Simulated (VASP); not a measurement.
Here is a VASP 6.6.1 calculation.

The input INCAR:

```
SYSTEM = WS2
  PREC = Accurate
  ENCUT = 520
  EDIFF = 1E-6
  ISMEAR = 0
  SIGMA = 0.05
  LREAL = .FALSE.
  LASPH = .TRUE.
  NELM = 80
  ALGO = Normal
  ISIF = 2
  LWAVE = .FALSE.
  LCHARG = .TRUE.
  GGA = PS
  LELF = .TRUE.
  LVHAR = .TRUE.
  NBANDS = 35
```

The input KPOINTS:

```
regular mesh
0
G
  12 12 2
  0 0 0
```

Contents of POSCAR:

```
WS2
1.0
    3.1739402409      0.0000000000      0.0000000000
   -1.5869701204      2.7487128787      0.0000000000
    0.0000000000      0.0000000000     12.8084356442
W S
2 4
Direct
    0.3333333333      0.6666666667      0.2500000000
    0.6666666667      0.3333333333      0.7500000000
    0.3333333333      0.6666666667      0.6331095153
    0.6666666667      0.3333333333      0.1331095153
    0.3333333333      0.6666666667      0.8668904847
    0.6666666667      0.3333333333      0.3668904847
```

Potentials or basis: VASP PAW PBE potentials, release 64 (W_sv, S).

Command:

```bash
$ cat potpaw_PBE.64/W_sv/POTCAR potpaw_PBE.64/S/POTCAR > POTCAR
$ mpirun -np 1 vasp_std > vasp.out
```

**Question.** Estimate the band gap on the k mesh.

**Answer.** 0.81 eV (least direct gap 1.61 eV).

**Question.** Predict the pressure.

**Answer.** 5.1 GPa.

**Question.** Predict the largest force.

**Answer.** 1.346 eV/Å.

Forces in eV/Å, atoms in the order of the input:
```
W    0.000  0.000  0.000
W    0.000  0.000  0.000
S    0.000  0.000 -1.346
S    0.000  0.000 -1.346
S    0.000  0.000  1.346
S    0.000  0.000  1.346
```

Caveat: the cell differs from its parent crystal (atoms shifted along a free coordinate); the stress differs along the axes, from 2 to 11 GPa; the PAW data sets were made with another functional, which shifts forces and pressure a little; spin-orbit coupling is left out, which moves the levels of the heavy elements; this functional lacks dispersion, which binds layers or chains, so the pressure and a relaxed spacing across them are unreliable. A k mesh can miss the band edges.

The PBEsol single point behind this (6 atoms in its input) needed 69 s of wall time on one MPI rank of Intel Xeon 6975P-C (Granite Rapids). The host was shared, so the time is rough.
